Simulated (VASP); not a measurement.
Write the native input for VASP 6.6.1 that does the following.

| Property | Result |
| --- | --- |
| Task | single point |
| Functional | PBE |
| Potentials or basis | VASP PAW PBE potentials, release 64 (Cu) |
| Cutoff | 520 eV |
| k mesh | 1 × 1 × 1 |
| Occupations | fermi-dirac, width 0.1 eV |
| Spin | collinear spin, ferromagnetic start |
| Starting moments | [-1.07] μB |
| Dipole correction | no |
| Further INCAR settings | ALGO = Normal; EDIFF = 1e-06; NBANDS = 16 |

The structure of Cu lies in POSCAR:

```
Cu
1.0
    8.5000000000      0.0000000000      0.0000000000
    0.0000000000      8.5000000000      0.0000000000
    0.0000000000      0.0000000000      8.5000000000
Cu
1
Direct
    0.0000000000      0.0000000000      0.0000000000
```

One way to write it, as run:

INCAR

```
SYSTEM = Cu
PREC = Accurate ; ENCUT = 520
EDIFF = 1E-6 ; ISMEAR = -1
SIGMA = 0.1 ; LREAL = .FALSE.
LASPH = .TRUE. ; NELM = 200
ALGO = Normal ; ISIF = 2
LWAVE = .FALSE. ; LCHARG = .FALSE.
ISPIN = 2 ; MAGMOM = -1.07
LORBIT = 11 ; LMAXMIX = 4
GGA = PE ; NBANDS = 16
GGA_COMPAT = .FALSE.
```

KPOINTS

```
Automatic mesh
0
G
  1 1 1
  0 0 0
```

Potentials or basis: VASP PAW PBE potentials, release 64 (Cu).

Run with:

```sh
$ cat potpaw_PBE.64/Cu/POTCAR > POTCAR
$ mpirun -np 1 vasp_gam > vasp.out
```

It gave:

* Gap between the frontier levels: 0.87 eV
* Net moment: -0.98 μB per cell
* Site moments: Cu -0.32 μB
* Valence electrons inside the program's atomic spheres: Cu 9.77

Wall time 39 s on 1 thread of Intel(R) Xeon(R) Platinum 8559C (Emerald Rapids), on a shared host, peak memory 0.69 GiB.
